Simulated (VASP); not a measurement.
Input of a VASP 6.6.1 run:

Contents of INCAR:

```
SYSTEM = SnSe2
PREC = Accurate
ENCUT = 520
EDIFF = 1E-6
ISMEAR = 0
SIGMA = 0.05
LREAL = .False.
LASPH = .True.
NELM = 80
ALGO = Normal
ISIF = 2
LWAVE = .False.
LCHARG = .True.
GGA = PE
LELF = .True.
LVHAR = .True.
NBANDS = 20
```

KPOINTS

```
regular mesh
0
Gamma
  12 12 6
  0 0 0
```

File POSCAR:

```
SnSe2
1.0
    3.8109987816      0.0000000000      0.0000000000
   -1.9054993908      3.7334370934      0.0000000000
    0.0000000000      0.0000000000      6.1370000000
Sn Se
1 2
Direct
    0.0000000000      0.0000000000      0.0000000000
    0.3333333333      0.6666666667      0.2500000000
    0.6666666667      0.3333333333      0.7500000000
```

Potentials or basis: VASP PAW PBE potentials, release 64 (Sn_d, Se).

The run is started by

```bash
$ cat potpaw_PBE.64/Sn_d/POTCAR potpaw_PBE.64/Se/POTCAR > POTCAR
$ mpirun -np 1 vasp_std > vasp.out
```

Q: Estimate the pressure.

A: -2.0 GPa.

Q: What does it give for the band gap on the k mesh?

A: 0.09 eV.

Q: What does it give for the largest force?

A: 0.076 eV/Å.

Forces on the atoms (eV/Å):
```
Sn   0.000  0.000  0.000
Se   0.000  0.076  0.004
Se   0.000 -0.076 -0.004
```

Caveat: the cell differs from its parent crystal (strain +0.1312 x Voigt [0, 1, 0, 0, 0, 0]); the stress differs along the axes, from -7 to 0 GPa; semilocal functionals underestimate gaps, and a narrow one can read as zero; spin-orbit coupling is left out, which moves the levels of the heavy elements; this functional lacks dispersion, which binds layers or chains, so the pressure and a relaxed spacing across them are unreliable. A k mesh can miss the band edges.

Run time: the PBE single point behind this (3 atoms in its input) took 5.1 min of wall time on one MPI rank of Intel Xeon 8259CL. The host was shared with other jobs, which can slow a run.
